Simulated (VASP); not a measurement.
Ti2TeP2, 10 atoms in the cell. The typed cell holds 10 atoms: a = 6.256 Å, b = 6.256 Å, c = 4.714 Å, α = 90.00°, β = 90.00°, γ = 90.00°. The cell was generated, and may not be a known phase.

```yaml
Program: VASP 6.6.1
Task: single point
Functional: PBE
Potentials_or_basis: VASP PAW PBE potentials, release 64 (Ti_sv, Te, P)
Cutoff: 500 eV
k_mesh: 3 × 3 × 3
Occupations: gaussian, width 0.2 eV
Spin: no spin polarisation
Dipole_correction: no
Further_INCAR_settings: ALGO = Normal; EDIFF = 1e-06; NBANDS = 51
```

Potentials or basis: VASP PAW PBE potentials, release 64 (Ti_sv, Te, P).

Launch:

```console
$ cat potpaw_PBE.64/Ti_sv/POTCAR potpaw_PBE.64/Te/POTCAR potpaw_PBE.64/P/POTCAR > POTCAR
$ mpirun -np 1 vasp_std > vasp.out
```

Hardware: 1 thread of Intel Xeon 8481C, on a shared host.

Problem. How long does it take, and how much memory?

Solution. It took 60 s on 1 thread of Intel Xeon 8481C (shared host), peak memory 0.29 GiB. Counts: scf iterations 16, k points 6.
